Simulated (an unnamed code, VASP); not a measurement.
GaPH2: VASP beside the unnamed code

File INCAR:

```
SYSTEM = GaPH2
PREC = Accurate
ENCUT = 400
EDIFF = 1E-6
ISMEAR = 0
SIGMA = 0.02
LREAL = .FALSE.
LASPH = .TRUE.
NELM = 120
ALGO = Normal
ISIF = 2
LWAVE = .FALSE.
LCHARG = .TRUE.
LDIPOL = .TRUE.
IDIPOL = 3
DIPOL = 0.5 0.5 0.501
GGA = PE
IVDW = 12
LELF = .TRUE.
LVHAR = .TRUE.
LVACPOTAV = .TRUE.
NBANDS = 18
GGA_COMPAT = .FALSE.
NELMDL = -8
```

Contents of KPOINTS:

```
regular mesh
0
G
  9 9 1
  0 0 0
```

POSCAR

```
GaPH2
1.0
    3.6450000000      0.0000000000      0.0000000000
   -1.8225000000      3.1566625968      0.0000000000
    0.0000000000      0.0000000000     32.0000000000
Ga P H
1 1 2
Direct
    0.3333333333      0.6666666667      0.5120813133
    0.6666666667      0.3333333333      0.4882631852
    0.3333333333      0.6666666667      0.5594608616
    0.6666666667      0.3333333333      0.4449921116
```

Input for the unnamed code:

```yaml
crystal:
  lattice:
    - [3.645, 0.0, 0.0]
    - [-1.8225, 3.1566625968, 0.0]
    - [0.0, 0.0, 32.0]
  atoms:
    - { symbol: Ga, position: [0.3333333333, 0.6666666667, 0.5120813133] }
    - { symbol: P, position: [0.6666666667, 0.3333333333, 0.4882631852] }
    - { symbol: H, position: [0.3333333333, 0.6666666667, 0.5594608616] }
    - { symbol: H, position: [0.6666666667, 0.3333333333, 0.4449921116] }
  periodic: [true, true, false]
basis:
  ecutwfc: 420
kpoints:
  mp_grid: { grid: [9, 9, 1] }
hamiltonian:
  xc: pbe
  dispersion: d3bj
scf:
  occupations: { method: gaussian, width: 0.02 }
output:
  forces: true
  stress: true
  eigenvalues: true
  write_density: true
  write_potential: true
  elf: true
  volumetric_format: npy
```

Alike in both runs: task single point; functional PBE; dispersion D3(BJ); k mesh 9 × 9 × 1; occupations gaussian, width 0.02 eV; no spin polarisation.

|  | VASP | unnamed code |
| --- | --- | --- |
| version | VASP 6.6.1 | unnamed code |
| potentials or method | VASP PAW PBE potentials, release 64 (Ga_d, P, H), cutoff 400 eV | scalar-relativistic, plane waves, PAW |
| valence electrons in the cell | 20 | 20 |

|  | VASP | unnamed code | unnamed code less VASP |
| --- | --- | --- | --- |
| gap on the k mesh at the Fermi level (eV) | 3.08 | 3.08 | -0.002 |
| least direct gap on the mesh (eV) | 3.09 | 3.10 | +0.002 |
| rms of the force components (eV/Å) | 0.337 | 0.341 | +0.0037 |

Atom by atom the forces differ by 0.012 eV/Å (rms over components). The unnamed code's warnings: xc potential rough in thin density.

Run times:

|  | VASP | unnamed code |
| --- | --- | --- |
| wall time | not given | 8.5 s |
| run on | 1 core | 1 thread |
| processor | Intel Xeon 6975P-C (Granite Rapids) | Arm Neoverse V2 |
| launch command | `mpirun -np 1 vasp_std > vasp.out` | `dft run input.yaml --threads 1 --pin off --max-ram 3072MiB --backend cpu --events-out ev --progress --plain --runs-dir out` |

Each run was timed once on a host shared with other jobs, which can slow it. A run may also have computed things that aren't shown. The unnamed code was a development build. These times show the scale of the cost.
